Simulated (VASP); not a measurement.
Write the native input for VASP 6.6.1 that does the following.

| Item | Value |
| --- | --- |
| Task | single point |
| Functional | BLYP |
| Potentials or basis | VASP PAW PBE potentials, release 64 (F) |
| Cutoff | 520 eV |
| k mesh | 1 × 1 × 1 |
| Occupations | fermi-dirac, width 0.01 eV |
| Spin | no spin polarisation |
| Dipole correction | no |
| Further INCAR settings | ALGO = Normal; EDIFF = 1e-07; NBANDS = 14 |

The structure of F2 lies in POSCAR:

```
F
1.0
   12.0000000000      0.0000000000      0.0000000000
    0.0000000000     12.3000000000      0.0000000000
    0.0000000000      0.0000000000     12.6000000000
F
2
Direct
    0.5000000000      0.5000000000      0.4432466276
    0.5000000000      0.5000000000      0.5567533724
```

These files were run (other wordings do the same):

INCAR

```
AGGAC    = 1.0          
AGGAX    = 1.0          
ALDAC    = 0.0          
ALDAX    = 1.0          
ALGO     = Normal         # electronic algorithm
EDIFF    = 1E-7           # SCF threshold, eV
ENCUT    = 520            # plane-wave cutoff, eV
GGA      = B5             # functional
ISIF     = 2              # what is computed and relaxed
ISMEAR   = -1             # smearing method
LASPH    = T              # aspherical terms in the spheres
LCHARG   = F              # write CHGCAR
LREAL    = F              # projectors in reciprocal space
LWAVE    = F              # write WAVECAR
NBANDS   = 14             # bands
NELM     = 100            # most SCF steps
PREC     = Accurate       # precision mode
SIGMA    = 0.01           # smearing width, eV
```

KPOINTS

```
k-points
0
Gamma
  1 1 1
```

Potentials or basis: VASP PAW PBE potentials, release 64 (F).

Run with:

```console
$ cat potpaw_PBE.64/F/POTCAR > POTCAR
$ mpirun -np 1 vasp_gam > vasp.out
```

It gave:

* Largest force: 0.439 eV/Å
* Gap between the frontier levels: 3.39 eV

Caveat: the PAW data sets were made with another functional, which shifts forces and pressure a little.

It took 5 min on 1 thread of Intel(R) Xeon(R) 6975P-C (Granite Rapids) (shared host), peak memory 1.3 GiB.
